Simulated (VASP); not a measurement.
A run of VASP 6.6.1 is set up as follows.

Contents of INCAR:

```
  ALGO = Normal
  EDIFF = 1E-6
  ENCUT = 520
  GGA = PS
  ISIF = 2
  ISMEAR = -1
  LASPH = T
  LCHARG = T
  LELF = T
  LREAL = F
  LVHAR = T
  LWAVE = F
  NBANDS = 25
  NELM = 80
  PREC = Accurate
  SIGMA = 0.05
```

File KPOINTS:

```
k-points
0
Gamma
  7 7 10
```

The input POSCAR:

```
Ti
1.0
    4.4534099379      0.0000000000      0.0000000000
   -2.2267049689      3.8567661397      0.0000000000
    0.0000000000      0.0000000000      2.7657621673
Ti
3
Direct
    0.0000000000      0.0000000000      0.0000000000
    0.3333333333      0.6666666667      0.5000000000
    0.6666666667      0.3333333333      0.5000000000
```

Potentials or basis: VASP PAW PBE potentials, release 64 (Ti_sv).

The run is started by

```console
$ cat potpaw_PBE.64/Ti_sv/POTCAR > POTCAR
$ mpirun -np 1 vasp_std > vasp.out
```

(1) Predict the band gap on the k mesh.

(2) Predict the pressure.

Results:

(1) zero (bands 18 and 19 overlap by 0.33 eV).

(2) 4.7 GPa.

Caveat: the cell stands under pressure; the PAW data sets were made with another functional, which shifts forces and pressure a little.

Time and hardware: the PBEsol single point behind this (3 atoms in its input) took 52 s of wall time on one MPI rank of Intel Xeon Platinum 8559C (Emerald Rapids). The host was shared with other jobs.
